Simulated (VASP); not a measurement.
# GaMoS2N (an interface model) in VASP: single point with PBEsol+D3(BJ)

Aim: the single point of GaMoS2N (an interface model) with PBEsol+D3(BJ).

Program: VASP 6.6.1. These are calculated values, not measurements. Logs are shortened: lines on timing, memory, paths and dates and some standing lists are left out, and cuts for length are marked.

### Step 1. The cell of the first run

The cell holds layers of an interface, 5 atoms: a = 3.148 Å, b = 3.148 Å, c = 21.320 Å, α = 90.00°, β = 90.00°, γ = 120.00°.

### Step 2. Single point, PBEsol+D3(BJ)

INCAR reads:

```
PREC = Accurate
ENCUT = 520
EDIFF = 1E-6
ISMEAR = 0
SIGMA = 0.04
LREAL = F
LASPH = T
NELM = 120
ALGO = Normal
ISIF = 2
LWAVE = F
LCHARG = F
LDIPOL = T
IDIPOL = 3
DIPOL = 0.5 0.5 0.514
GGA = PS
IVDW = 12
NBANDS = 30
GGA_COMPAT = F
NELMDL = -8
```

KPOINTS reads:

```
Automatic mesh
0
Gamma
  12 12 1
```

POSCAR reads:

```
GaMoS2N
1.0
    3.1477923293      0.0000000000      0.0000000000
   -1.5738961646      2.7260681230      0.0000000000
    0.0000000000      0.0000000000     21.3200000000
S Mo Ga N
2 1 1 1
Direct
    0.6666666667      0.3333333333      0.3577494555
    0.6666666667      0.3333333333      0.5033993917
    0.3333333333      0.6666666667      0.4306157011
    0.3333333333      0.6666666667      0.6388484822
    0.0000000000      0.0000000000      0.6406815287
```

Potentials or basis: VASP PAW PBE potentials, release 64 (S, Mo_sv, Ga_d, N).

The run is started by

```sh
> cat potpaw_PBE.64/S/POTCAR potpaw_PBE.64/Mo_sv/POTCAR potpaw_PBE.64/Ga_d/POTCAR potpaw_PBE.64/N/POTCAR > POTCAR
> mpirun -np 1 vasp_std > vasp.out
```

OUTCAR:

```text
PREC = Accurate
   ENCUT = 520
   EDIFF = 1E-6
   ISMEAR = 0
   LREAL = F
   LASPH = T
   NELM = 120
   ISIF = 2
   GGA = PS
   IVDW = 12
   NELMDL = -8
 IVDW          = 12

 ion  position               nearest neighbor table
   1  0.667  0.333  0.358-   3 2.39   3 2.39   3 2.39
   2  0.667  0.333  0.503-   3 2.39   3 2.39   3 2.39
   3  0.333  0.667  0.431-   2 2.39   2 2.39   2 2.39   1 2.39   1 2.39   1 2.39
   4  0.333  0.667  0.639-   5 1.82   5 1.82   5 1.82
   5  0.000  0.000  0.641-   4 1.82   4 1.82   4 1.82

  LATTYP: Found a hexagonal cell.
 ALAT       =     3.1477923293
 C/A-ratio  =     6.7730008113

  Lattice vectors:

 A1 = (   3.1477923293,   0.0000000000,   0.0000000000)
 A2 = (  -1.5738961646,   2.7260681230,   0.0000000000)
 A3 = (   0.0000000000,   0.0000000000,  21.3200000000)

Analysis of symmetry for initial positions (statically):
=====================================================================
 Subroutine PRICEL returns:
 Original cell was already a primitive cell.

 Routine SETGRP: Setting up the symmetry group for a
 hexagonal supercell.

 Subroutine GETGRP returns: Found  6 space group operations
 (whereof  6 operations were pure point group operations)
 out of a pool of 24 trial point group operations.

The static configuration has the point symmetry C_3v.

Analysis of symmetry for dynamics (positions and initial velocities):
=====================================================================
 Subroutine PRICEL returns:
 Original cell was already a primitive cell.

 Routine SETGRP: Setting up the symmetry group for a
 hexagonal supercell.

 Subroutine GETGRP returns: Found  6 space group operations
 (whereof  6 operations were pure point group operations)
 out of a pool of 24 trial point group operations.

The dynamic configuration has the point symmetry C_3v.

 Subroutine INISYM returns: Found  6 space group operations
 (whereof  6 operations are pure point group operations),
 and found     1 'primitive' translations

----------------------------------------------------------------------------------------

                                     Primitive cell

  volume of cell :     182.9490

  direct lattice vectors                    reciprocal lattice vectors
[... 92 lines left out ...]
   NFREE  =      0    steps in history (QN), initial steepest desc. (CG)
   ISIF   =      2    stress and relaxation
   ISYM   =      2    0-nonsym 1-usesym 2-fastsym
   POTIM  = 0.5000    time-step for ionic-motion
   TEBEG  =    0.0;   TEEND  =   0.0 temperature during run
   PSTRESS=    0.0 pullay stress
   NELECT =      44.0000    total number of electrons
   NUPDOWN=      -1.0000    fix difference up-down
   EMIN   =  10.00;   EMAX   =-10.00  energy-range for DOS
   EFERMI =   0.00;   METHOD = LEGACY
   ISMEAR =     0;   SIGMA  =   0.04  broadening in eV -4-tet -1-fermi 0-gaus
   EFERMI_NEDOS =   21; number of points for ismear=-14 and -15
   IALGO  =     38    algorithm
   IMIX   =      4    mixing-type and parameters
     AMIX     =   0.40;   BMIX     =  1.00
     AMIX_MAG =   1.60;   BMIX_MAG =  1.00
  volume/ion in A,a.u.               =      36.59       246.92
  Fermi-wavevector in a.u.,A,eV,Ry     =   1.018081  1.923894 14.102292  1.036489
  Thomas-Fermi vector in A             =   2.151519
   LORBIT       =      0    0 simple, 1 ext, 2 COOP (PROOUT), +10 PAW based schemes
   GGA     = PS    functional components
   LHFCALC =     F    Hartree Fock is set to
   AEXX    =    0.0000 exact exchange contribution
   IVDW    =    12    specifies the selected vdW correction
   LEPSILON=     F    determine dielectric tensor
   LRPA    =     F    only Hartree local field effects (RPA)
 non-spin polarized calculation
 Gauss-broadening in eV      SIGMA  =   0.04
  energy-cutoff  :      520.00
  volume of cell :      182.95
 maximum number of plane-waves:      4956
 NGX is ok and might be reduce to    24
   NGX = 11   NGY = 11   NGZ = 79

 dipolmoment           0.000000      0.000000      0.001183 electrons x Angstroem

 number of electron      44.0000012 magnetization

 dipolmoment           0.000000      0.000000     -0.009947 electrons x Angstroem

 Free energy of the ion-electron system (eV)
  ---------------------------------------------------
  ext. energy  EPLUGINS =         0.00000000
  ---------------------------------------------------
  free energy    TOTEN  =       -35.70319808 eV

  energy without entropy =      -35.70319808  energy(sigma->0) =      -35.70319808

 E-fermi :  -0.2929     XC(G=0):  -5.2139

 val. band max:       -0.6127114436   @ k =   0.3333   0.3333   0.0000
 cond. band min:       0.8964765064   @ k =   0.3333   0.3333   0.0000
 fundamental gap:      1.5091879500
 Fermi energy:        -0.2929221115

 k-point     1 :       0.0000    0.0000    0.0000
  band No.  band energies     occupation
      1     -61.5652      2.00000
      2     -35.7763      2.00000
      3     -35.5204      2.00000
      4     -35.5204      2.00000
      5     -16.1608      2.00000
      6     -15.1198      2.00000
[... 616 lines left out ...]
     29       6.7737      0.00000
     30       7.6505      0.00000

------------------------ aborting loop because EDIFF is reached ----------------------------------------

 vacuum level on the upper side and lower side of the slab       (xc-potential included)        -0.110         0.091

 Edisp (eV)   -1.17282

 E8    (eV) :    -0.7608

  FORCE on cell =-STRESS in cart. coord.  units (eV):
  Direction    XX          YY          ZZ          XY          YZ          ZX
  --------------------------------------------------------------------------------------
  -------------------------------------------------------------------------------------
  Total       0.11393     0.11393    -0.03791     0.00000     0.00000     0.00000
  in kB       0.99775     0.99775    -0.33203     0.00000     0.00000     0.00000
  external pressure =        0.55 kB  Pullay stress =        0.00 kB

 VOLUME and BASIS-vectors are now :
 -----------------------------------------------------------------------------
  energy-cutoff  :      520.00
  volume of cell :      182.95
      direct lattice vectors                 reciprocal lattice vectors
     3.147792329  0.000000000  0.000000000     0.317682965  0.183414345  0.000000000
    -1.573896165  2.726068123  0.000000000     0.000000000  0.366828691  0.000000000
     0.000000000  0.000000000 21.320000000     0.000000000  0.000000000  0.046904315

 POSITION                                       TOTAL-FORCE (eV/Angst)
 -----------------------------------------------------------------------------------
      1.57390      0.90869      7.62722        -0.000000      0.000000      0.001340
      1.57390      0.90869     10.73248        -0.000000      0.000000     -0.003289
     -0.00000      1.81738      9.18073         0.000000      0.000000     -0.002356
     -0.00000      1.81738     13.62025         0.000000      0.000000      0.009524
      0.00000      0.00000     13.65933        -0.000000     -0.000000     -0.005219
 -----------------------------------------------------------------------------------
    total drift:                               -0.000004      0.000004      0.000267

  FREE ENERGIE OF THE ION-ELECTRON SYSTEM (eV)
  ---------------------------------------------------
  free  energy   TOTEN  =       -36.8760131001 eV

  energy  without entropy=      -36.8760131001  energy(sigma->0) =      -36.87601310

 vacuum level on the upper side and lower side of the slab         4.878         5.086
```

OSZICAR:

```text
N       E                     dE             d eps       ncg     rms          rms(c)
DAV:   1     0.452993244256E+03    0.45299E+03   -0.21537E+04  1328   0.148E+03
DAV:   2     0.877344292823E+01   -0.44422E+03   -0.42763E+03  1392   0.418E+02
DAV:   3    -0.378543494615E+02   -0.46628E+02   -0.45796E+02  1390   0.131E+02
[... 21 lines left out ...]
DAV:  25    -0.357031845920E+02   -0.15483E-04   -0.99170E-07  1066   0.380E-03    0.142E-03
DAV:  26    -0.357031936031E+02   -0.90111E-05   -0.40790E-07   966   0.247E-03    0.678E-04
DAV:  27    -0.357031958009E+02   -0.21979E-05   -0.85302E-08   890   0.159E-03    0.639E-04
DAV:  28    -0.357031975684E+02   -0.17675E-05   -0.84817E-08   852   0.119E-03    0.354E-04
DAV:  29    -0.357031980809E+02   -0.51251E-06   -0.22998E-08   848   0.702E-04
   1 F= -.36876013E+02 E0= -.36876013E+02  d E =-.546878E-31
```

Wall time 6.8 min (1 thread of Intel Xeon 8481C, shared host); peak memory 0.37 GiB.

Results:

* Free energy: -36.8760 eV
* Largest force: 0.010 eV/Å
* Band gap on the k mesh: 1.51 eV
* Dispersion energy per atom: -0.235 eV

Forces in eV/Å, atoms in the order of the input:
```
S    0.000  0.000  0.001
S    0.000  0.000 -0.003
Mo   0.000  0.000 -0.002
Ga   0.000  0.000  0.010
N    0.000  0.000 -0.005
```

Levels at points of the mesh, in eV from the valence-band top:
| k point | band 19 | band 20 | band 21 | band 22 | band 23 | band 24 | band 25 | band 26 |
| --- | --- | --- | --- | --- | --- | --- | --- | --- |
| (0.00, 0.00, 0.00) | -1.56 | -0.20 | -0.20 | -0.17 | 2.60 | 2.60 | 2.88 | 2.88 |
| (0.50, 0.00, 0.00) | -2.17 | -1.19 | -0.99 | -0.37 | 2.12 | 2.64 | 3.37 | 4.20 |

Caveat: the PAW data sets were made with another functional, which shifts forces and pressure a little.
